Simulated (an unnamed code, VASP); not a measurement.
One calculation of Ba, two programs

File INCAR:

```
SYSTEM = Ba
ALGO     = Normal         ! electronic algorithm
EDIFF    = 1E-6           ! SCF threshold, eV
ENCUT    = 520            ! plane-wave cutoff, eV
GGA      = PS             ! functional
ISIF     = 2              ! what is computed and relaxed
ISMEAR   = -1             ! smearing method
LASPH    = .TRUE.         ! aspherical terms in the spheres
LCHARG   = .FALSE.        ! write CHGCAR
LREAL    = .FALSE.        ! projectors in reciprocal space
LWAVE    = .FALSE.        ! write WAVECAR
NBANDS   = 17             ! bands
NELM     = 100            ! most SCF steps
PREC     = Accurate       ! precision mode
SIGMA    = 0.05           ! smearing width, eV
```

File KPOINTS:

```
k-points
0
G
  9 9 9
  0 0 0
```

POSCAR

```
Ba
1.0
    0.0000000000      2.9403893908      2.9403893908
    2.9403893908      0.0000000000      2.9403893908
    2.9403893908      2.9403893908      0.0000000000
Ba
2
Direct
   -0.1250000000     -0.1250000000     -0.1250000000
    0.1250000000      0.1250000000      0.1250000000
```

Input for the unnamed code:

```yaml
crystal:
  lattice:
    - [0.0, 2.9403893908, 2.9403893908]
    - [2.9403893908, 0.0, 2.9403893908]
    - [2.9403893908, 2.9403893908, 0.0]
  atoms:
    - { symbol: Ba, position: [-0.125, -0.125, -0.125] }
    - { symbol: Ba, position: [0.125, 0.125, 0.125] }
kpoints:
  mp_grid: { grid: [9, 9, 9] }
scf:
  occupations: { method: fermi_dirac, width: 0.05 }
hamiltonian:
  xc: pbesol
  pseudopotentials: { kind: paw }
output:
  forces: true
  stress: true
  eigenvalues: true
  populations: true
```

Change from the starting cell: volume scaled by 0.5, PAW files.

Alike in both runs: task single point; functional PBEsol; k mesh 9 × 9 × 9; occupations fermi-dirac, width 0.05 eV; no spin polarisation.

```csv
,VASP,unnamed code
version,VASP 6.6.1,unnamed code
potentials or method,"VASP PAW PBE potentials, release 64 (Ba_sv)","PAW with the unnamed code's default frozen-core files, scalar-relativistic"
plane-wave cutoff (eV),520,420
valence electrons in the cell,20,20
```

The unnamed code gave:

| Property | Result |
| --- | --- |
| pressure (GPa) | 71.5 |

Question: What did VASP give for the same quantities?

Answer: Pressure (GPa): 85.1.

VASP's potentials were made for PBE, not for PBEsol. The pressures are high and differ by over a tenth, so treat them with care.

Neither program's run includes spin-orbit coupling. Noted on VASP's run: the cell as given lies far from equilibrium.

Cost of the runs:

- unnamed code: 2.4 s of wall time on 1 thread of an Arm Neoverse V1, started by `dft run input.yaml --threads 1 --pin off --max-ram 2048MiB --backend cpu --events-out ev --progress --plain --runs-dir out`.

Each run was timed once on a host shared with other jobs, which can slow it. A time includes anything else that the run computed. The unnamed code was a development build.
